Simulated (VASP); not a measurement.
# BN (Fmm2) in VASP: a series of runs

BN is run at these levels: PBEsol; tasks: single point.

Everything below comes from runs of VASP 6.6.1. Logs are shortened: lines on timing, memory, paths and dates and some standing lists are left out, and cuts for length are marked.

## (1) The cell of the first run

Symmetry: Fmm2, No. 42, orthorhombic system. The conventional cell has a = 2.469 Å, b = 6.896 Å, c = 4.274 Å, α = 90.00°, β = 90.00°, γ = 90.00°. B (site symmetry mm2) has 3 N at 1.42 to 1.43 Å within 1.9 Å. N (site symmetry mm2) has 3 B at 1.42 to 1.43 Å within 1.9 Å.

## (2) Single point, PBEsol

INCAR reads:

```
SYSTEM = BN
ALGO = Normal ; EDIFF = 1E-6
ENCUT = 600 ; GGA = PS
GGA_COMPAT = .False. ; ISIF = 2
ISMEAR = 0 ; LASPH = .True.
LCHARG = .False. ; LREAL = .False.
LWAVE = .False. ; NBANDS = 11
NELM = 120 ; PREC = Accurate
SIGMA = 0.01
```

KPOINTS reads:

```
k-points
0
Gamma
  10 10 10
  0 0 0
```

POSCAR reads:

```
BN
1.0
    0.0000000000      3.4480760414      2.1368161481
    1.2347160791      0.0000000000      2.1368161481
    1.2347160791      3.4480760414      0.0000000000
B N
1 1
Direct
    0.0000486500      0.0000486500      0.9999513500
    0.6666666667      0.6666666667      0.3333333333
```

Potentials or basis: VASP PAW PBE potentials, release 64 (B, N).

On the command line:

```sh
> cat potpaw_PBE.64/B/POTCAR potpaw_PBE.64/N/POTCAR > POTCAR
> mpirun -np 1 vasp_std > vasp.out
```

OUTCAR:

```text
SYSTEM = BN
   EDIFF = 1E-6
   ENCUT = 600
   GGA = PS
   ISIF = 2
   ISMEAR = 0
   LASPH = .True.
   LREAL = .False.
   NELM = 120
   PREC = Accurate

 ion  position               nearest neighbor table
   1  0.000  0.000  1.000-   2 1.42   2 1.43   2 1.43
   2  0.667  0.667  0.333-   1 1.42   1 1.43   1 1.43

  LATTYP: Found a face centered orthorhombic cell.
 ALAT       =     2.4694321582
 B/A-ratio  =     1.7306133647
 C/A-ratio  =     2.7926064135

  Lattice vectors:

 A1 = (  -0.0000000000,   3.4480760414,   2.1368161481)
 A2 = (  -1.2347160791,   3.4480760414,   0.0000000000)
 A3 = (  -1.2347160791,   0.0000000000,   2.1368161481)

Analysis of symmetry for initial positions (statically):
=====================================================================
 Subroutine PRICEL returns:
 Original cell was already a primitive cell.

 Routine SETGRP: Setting up the symmetry group for a
 face centered orthorhombic supercell.

 Subroutine GETGRP returns: Found  4 space group operations
 (whereof  4 operations were pure point group operations)
 out of a pool of  8 trial point group operations.

The static configuration has the point symmetry C_2v.

Analysis of symmetry for dynamics (positions and initial velocities):
=====================================================================
 Subroutine PRICEL returns:
 Original cell was already a primitive cell.

 Routine SETGRP: Setting up the symmetry group for a
 face centered orthorhombic supercell.

 Subroutine GETGRP returns: Found  4 space group operations
 (whereof  4 operations were pure point group operations)
 out of a pool of  8 trial point group operations.

The dynamic configuration has the point symmetry C_2v.

 Subroutine INISYM returns: Found  4 space group operations
 (whereof  4 operations are pure point group operations),
 and found     1 'primitive' translations

----------------------------------------------------------------------------------------

                                     Primitive cell

  volume of cell :      18.1945

  direct lattice vectors                    reciprocal lattice vectors
     0.000000000  3.448076041  2.136816148    -0.404951396  0.145008403  0.233992990
     1.234716079  0.000000000  2.136816148     0.404951396 -0.145008403  0.233992990
     1.234716079  3.448076041  0.000000000     0.404951396  0.145008403 -0.233992990

  length of vectors
     4.056502390  2.467895267  3.662478967     0.489658850  0.489658850  0.489658850

  position of ions in fractional coordinates (direct lattice)
     0.000048650  0.000048650  0.999951350
     0.666666667  0.666666667  0.333333333

  ion indices of the primitive-cell ions
   primitive index   ion index
                 1           1
                 2           2

----------------------------------------------------------------------------------------

 KPOINTS: k-points

Automatic generation of k-mesh.
 Grid dimensions read from file:
 generate k-points for:   10   10   10

 Generating k-lattice:

  Cartesian coordinates                     Fractional coordinates (reciprocal lattice)
    -0.040495140  0.014500840  0.023399299     0.100000000 -0.000000000  0.000000000
     0.040495140 -0.014500840  0.023399299    -0.000000000  0.100000000  0.000000000
     0.040495140  0.014500840 -0.023399299     0.000000000  0.000000000  0.100000000

  Length of vectors
     0.048965885  0.048965885  0.048965885

  Shift w.r.t. Gamma in fractional coordinates (k-lattice)
     0.000000000  0.000000000  0.000000000

 Subroutine IBZKPT returns following result:
 ===========================================

 Found    171 irreducible k-points:

 Following reciprocal coordinates:
            Coordinates               Weight
  0.000000  0.000000  0.000000      1.000000
  0.100000  0.000000  0.000000      8.000000
  0.200000  0.000000  0.000000      8.000000
  0.300000  0.000000  0.000000      8.000000
  0.400000  0.000000  0.000000      8.000000
  0.500000  0.000000  0.000000      4.000000
[... 16 lines left out ...]
  0.300000  0.300000  0.000000      2.000000
  0.400000  0.300000 -0.000000      8.000000
 [... further k-points ...]
   k-points           NKPTS =    171   k-points in BZ     NKDIM =    171   number of bands    NBANDS=     11
   number of dos      NEDOS =    301   number of ions     NIONS =      2
   total plane-waves  NPLWV =  19200
   dimension x,y,z NGX =    32 NGY =   20 NGZ =   30
   dimension x,y,z NGXF=    64 NGYF=   40 NGZF=   60
   ions per type =               1   1
   NGX,Y,Z   is equivalent  to a cutoff of  13.11, 13.47, 13.62 a.u.
   NGXF,Y,Z  is equivalent  to a cutoff of  26.23, 26.95, 27.23 a.u.
 SYSTEM =  BN
   PREC   = accura    normal or accurate (medium, high low for compatibility)
   ISTART =      0    job   : 0-new  1-cont  2-samecut
   ICHARG =      2    charge: 1-file 2-atom 10-const
   ISPIN  =      1    spin polarized calculation?
   LNONCOLLINEAR =      F non collinear calculations
   LSORBIT =      F    spin-orbit coupling
   LASPH  =      T    aspherical Exc in radial PAW
   ENCUT  =  600.0 eV  44.10 Ry    6.64 a.u.   8.10  4.93  7.31*2*pi/ulx,y,z
   NELM   =    120;   NELMIN=  2; NELMDL= -5     # of ELM steps
   EDIFF  = 0.1E-05   stopping-criterion for ELM
   LREAL  =      F    real-space projection
   EDIFFG = 0.1E-04   stopping-criterion for IOM
   NSW    =      0    number of steps for IOM
   IBRION =     -1    ionic relax: 0-MD 1-quasi-New 2-CG
   NFREE  =      0    steps in history (QN), initial steepest desc. (CG)
   ISIF   =      2    stress and relaxation
   ISYM   =      2    0-nonsym 1-usesym 2-fastsym
   POTIM  = 0.5000    time-step for ionic-motion
   TEBEG  =    0.0;   TEEND  =   0.0 temperature during run
   PSTRESS=    0.0 pullay stress
   NELECT =       8.0000    total number of electrons
   NUPDOWN=      -1.0000    fix difference up-down
   EMIN   =  10.00;   EMAX   =-10.00  energy-range for DOS
   EFERMI =   0.00;   METHOD = LEGACY
   ISMEAR =     0;   SIGMA  =   0.01  broadening in eV -4-tet -1-fermi 0-gaus
   EFERMI_NEDOS =   21; number of points for ismear=-14 and -15
   IALGO  =     38    algorithm
   IMIX   =      4    mixing-type and parameters
     AMIX     =   0.40;   BMIX     =  1.00
     AMIX_MAG =   1.60;   BMIX_MAG =  1.00
  volume/ion in A,a.u.               =       9.10        61.39
  Fermi-wavevector in a.u.,A,eV,Ry     =   1.244871  2.352466 21.085011  1.549705
  Thomas-Fermi vector in A             =   2.379119
   LORBIT       =      0    0 simple, 1 ext, 2 COOP (PROOUT), +10 PAW based schemes
   GGA     = PS    functional components
   LHFCALC =     F    Hartree Fock is set to
   AEXX    =    0.0000 exact exchange contribution
   IVDW    =     0    specifies the selected vdW correction
   LEPSILON=     F    determine dielectric tensor
   LRPA    =     F    only Hartree local field effects (RPA)
 non-spin polarized calculation
 Gauss-broadening in eV      SIGMA  =   0.01
  energy-cutoff  :      600.00
  volume of cell :       18.19
 maximum number of plane-waves:       624
   NGX = 17   NGY =  9   NGZ = 15

 number of electron       8.0000000 magnetization

 Free energy of the ion-electron system (eV)
  ---------------------------------------------------
  ext. energy  EPLUGINS =         0.00000000
  ---------------------------------------------------
  free energy    TOTEN  =       -18.25847326 eV

  energy without entropy =      -18.25847326  energy(sigma->0) =      -18.25847326

 E-fermi :   2.1901     XC(G=0): -10.1371

 val. band max:        2.1268436160   @ k =   0.4000  -0.4000   0.1000
 cond. band min:       5.9351499175   @ k =   0.0000   0.5000   0.5000
 fundamental gap:      3.8083063015
 Fermi energy:         2.1901272598

 k-point     1 :       0.0000    0.0000    0.0000
  band No.  band energies     occupation
      1     -15.9107      2.00000
      2      -2.5023      2.00000
      3       0.8278      2.00000
      4       0.8374      2.00000
      5       6.8895      0.00000
      6      13.9843      0.00000
      7      14.0471      0.00000
      8      15.6212      0.00000
      9      17.3625      0.00000
     10      28.2375      0.00000
     11      29.4359      0.00000

 k-point     2 :       0.1000    0.0000    0.0000
  band No.  band energies     occupation
      1     -15.7041      2.00000
      2      -2.3026      2.00000
      3       0.0247      2.00000
      4       0.4473      2.00000
      5       7.3435      0.00000
      6      13.9162      0.00000
      7      14.8694      0.00000
      8      14.9078      0.00000
      9      18.0103      0.00000
     10      27.1253      0.00000
     11      28.8081      0.00000

 k-point     3 :       0.2000    0.0000    0.0000
  band No.  band energies     occupation
      1     -15.1014      2.00000
      2      -1.9292      2.00000
      3      -1.6710      2.00000
      4      -0.4113      2.00000
      5       8.5136      0.00000
      6      13.0184      0.00000
      7      13.7212      0.00000
      8      17.1924      0.00000
      9      19.4557      0.00000
     10      23.8973      0.00000
     11      28.4147      0.00000

 k-point     4 :       0.3000    0.0000    0.0000
  band No.  band energies     occupation
      1     -14.1705      2.00000
      2      -4.1523      2.00000
      3      -1.2825      2.00000
      4      -0.7256      2.00000
      5       9.5375      0.00000
      6      11.2188      0.00000
      7      13.6508      0.00000
      8      20.2546      0.00000
      9      20.6209      0.00000
     10      21.8846      0.00000
     11      26.8899      0.00000
[... 239 lines left out ...]
 k-point    22 :      -0.2000    0.2000   -0.0000
  band No.  band energies     occupation
      1     -13.6414      2.00000
      2      -4.4885      2.00000
      3      -2.6924      2.00000
      4      -0.2628      2.00000
      5       9.2695      0.00000
      6      12.2623      0.00000
      7      15.4721      0.00000
      8      17.9723      0.00000
      9      19.0845      0.00000
     10      23.2974      0.00000
     11      25.6729      0.00000

 k-point    23 :       0.3000    0.3000    0.0000
  band No.  band energies     occupation
      1     -14.2041      2.00000
      2      -4.2226      2.00000
      3      -1.2746      2.00000
      4      -0.3550      2.00000
      5       9.5261      0.00000
      6      11.1220      0.00000
      7      13.6131      0.00000
      8      19.4225      0.00000
      9      20.3442      0.00000
     10      23.6492      0.00000
     11      25.5410      0.00000

 k-point    24 :       0.4000    0.3000   -0.0000
  band No.  band energies     occupation
      1     -13.5471      2.00000
      2      -5.2436      2.00000
      3      -2.1588      2.00000
      4       0.4208      2.00000
      5       9.7042      0.00000
      6      10.8315      0.00000
      7      14.3184      0.00000
      8      18.4181      0.00000
      9      20.5418      0.00000
     10      22.1417      0.00000
     11      26.0782      0.00000

 [... further k-points ...]

------------------------ aborting loop because EDIFF is reached ----------------------------------------

  FORCE on cell =-STRESS in cart. coord.  units (eV):
  Direction    XX          YY          ZZ          XY          YZ          ZX
  --------------------------------------------------------------------------------------
  -------------------------------------------------------------------------------------
  Total        1.8461050      0.0174839      1.8511632      0.0000000      0.0000000      0.0000000
  in kB      162.5645642      1.5395961    163.0099813      0.0000000      0.0000000      0.0000000
  external PRESSURE =     109.0380472 kB  Pullay stress =       0.0000000 kB

 VOLUME and BASIS-vectors are now :
 -----------------------------------------------------------------------------
  energy-cutoff  :      600.00
  volume of cell :       18.19
      direct lattice vectors                 reciprocal lattice vectors
     0.000000000  3.448076041  2.136816148    -0.404951396  0.145008403  0.233992990
     1.234716079  0.000000000  2.136816148     0.404951396 -0.145008403  0.233992990
     1.234716079  3.448076041  0.000000000     0.404951396  0.145008403 -0.233992990

 POSITION                                       TOTAL-FORCE (eV/Angst)
 -----------------------------------------------------------------------------------
      1.23472      3.44808      0.00021         0.000000      0.000000      0.015155
      1.23472      3.44808      2.84909         0.000000      0.000000     -0.015155
 -----------------------------------------------------------------------------------
    total drift:                               -0.000001     -0.000000      0.000017

  FREE ENERGIE OF THE ION-ELECTRON SYSTEM (eV)
  ---------------------------------------------------
  free  energy   TOTEN  =       -18.2584732588 eV

  energy  without entropy=      -18.2584732588  energy(sigma->0) =      -18.25847326
```

Run time: 28 s. Hardware: 1 thread of Intel Xeon Platinum 8259CL at 2.50GHz (Skylake/Cascade Lake), shared host; peak memory 0.17 GiB.

Results:

```yaml
Free_energy: -18.2585 eV
Pressure: 10.9 GPa
Largest_force: 0.015 eV/Å
Band_gap_on_the_k_mesh: 3.81 eV (least direct gap 4.79 eV)
```

Forces in eV/Å, atoms in the order of the input:
```
B    0.000  0.000  0.015
N    0.000  0.000 -0.015
```

Caveat: the stress differs along the axes, from 0 to 16 GPa; the PAW data sets were made with another functional, which shifts forces and pressure a little. A k mesh can miss the band edges.

## (3) Single point, PBEsol

This run uses another cell than the first one, of 9.86 Å³/atom.

INCAR reads:

```
PREC = Accurate
ENCUT = 600
EDIFF = 1E-6
ISMEAR = 0
SIGMA = 0.01
LREAL = F
LASPH = T
NELM = 120
ALGO = Normal
ISIF = 2
LWAVE = F
LCHARG = F
GGA = PS
NBANDS = 11
GGA_COMPAT = F
```

KPOINTS reads:

```
regular mesh
0
Gamma
  10 10 10
```

POSCAR reads:

```
BN
1.0
    0.0000000000      3.5413121025      2.1945957093
    1.2681028322      0.0000000000      2.1945957093
    1.2681028322      3.5413121025      0.0000000000
B N
1 1
Direct
    0.0000486500      0.0000486500      0.9999513500
    0.6666666667      0.6666666667      0.3333333333
```

Potentials or basis: VASP PAW PBE potentials, release 64 (B, N).

On the command line:

```sh
> cat potpaw_PBE.64/B/POTCAR potpaw_PBE.64/N/POTCAR > POTCAR
> mpirun -np 1 vasp_std > vasp.out
```

Run time: 38 s. Hardware: 1 thread of Intel Xeon Platinum 8259CL at 2.50GHz (Skylake/Cascade Lake), shared host; peak memory 0.18 GiB.

Results (log left out):

```yaml
Free_energy: -18.2708 eV
Pressure: -7.8 GPa
Largest_force: 0.011 eV/Å
Band_gap_on_the_k_mesh: 3.77 eV (least direct gap 4.59 eV)
```

Forces on the atoms (eV/Å):
```
B    0.000  0.000  0.011
N    0.000  0.000 -0.011
```

Stress tensor (GPa, compression positive):
```
-11.68   0.00   0.00
  0.00  -0.19   0.00
  0.00   0.00 -11.62
```

Levels at points of the mesh, in eV from the valence-band top:
```tsv
k point	band 1	band 2	band 3	band 4	band 5	band 6	band 7	band 8
(0.00, 0.00, 0.00)	-17.53	-4.30	-1.38	-1.38	4.68	11.20	11.26	12.53
(0.50, 0.00, 0.00)	-14.44	-8.79	-4.10	-0.93	4.53	9.41	12.93	15.20
(0.50, 0.50, 0.00)	-14.48	-8.88	-4.09	-0.45	5.64	9.03	11.87	13.39
(0.50, 0.00, 0.50)	-17.35	-5.89	-1.40	-1.38	9.26	11.16	11.18	11.31
(0.00, 0.50, 0.50)	-14.38	-8.70	-4.13	-1.35	3.77	9.48	14.07	17.86
```

Caveat: the stress differs along the axes, from -12 to -0 GPa; the PAW data sets were made with another functional, which shifts forces and pressure a little. A k mesh can miss the band edges.

(Part 1 of 2 ends here.)
